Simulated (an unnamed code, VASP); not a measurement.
## Two plane-wave programs on TiB2

```xyz
6
Lattice="4.7029 0.0000 0.0000 0.0000 4.2462 0.0000 0.0000 0.0000 3.3918" Properties=species:S:1:pos:R:3 pbc="T T T"
Ti    2.3514    2.1231    1.6959
Ti    0.0000    0.0000    0.0000
B     1.5560    4.2461    1.6959
B     3.9074    2.1231    0.0000
B     3.1469    0.0000    1.6959
B     0.7955    2.1230    0.0000
```

Alike in both runs: functional PBE; k mesh 4 × 4 × 6; occupations gaussian, width 0.1 eV; no spin polarisation.

The unnamed code relaxed the structure, and its values are those at the end. VASP's run is a single point on that final structure, the one shown.

|  | VASP | unnamed code |
| --- | --- | --- |
| version | VASP 6.6.1 | unnamed code |
| potentials or method | VASP PAW PBE potentials, release 64 (Ti_sv, B) | scalar-relativistic, plane waves, PAW |
| plane-wave cutoff (eV) | 520 | 420 |
| valence electrons in the cell | 36 | 36 |

VASP gave:

* gap on the k mesh at the Fermi level (eV): none
* pressure (GPa): 0.0
* rms of the force components (eV/Å): 0.013

Question: Estimate the unnamed code's values.

Answer: gap on the k mesh at the Fermi level (eV): none; pressure (GPa): 0.0; rms of the force components (eV/Å): 0.000.

A gap of «none» marks a metal or a gap that the smearing closes.

The k mesh is coarse, so the values compare programs but aren't converged.

Time and hardware:

|  | unnamed code | VASP |
| --- | --- | --- |
| wall time | 27 s | not given |
| run on | 1 thread | 1 core |
| processor | Intel Xeon 6975P-C (Granite Rapids) | Intel Xeon 6975P-C (Granite Rapids) |
| launch command | `dft run input.yaml --threads 1 --pin off --max-ram 2560MiB --backend cpu --events-out ev --progress --plain --runs-dir out` | `mpirun -np 1 vasp_std > vasp.out` |

Each time is that of a single run on a host shared with other jobs, which can slow it. The unnamed code's time covers its whole relaxation, of 17 steps. The unnamed code was a development build. These times show the scale of the cost.
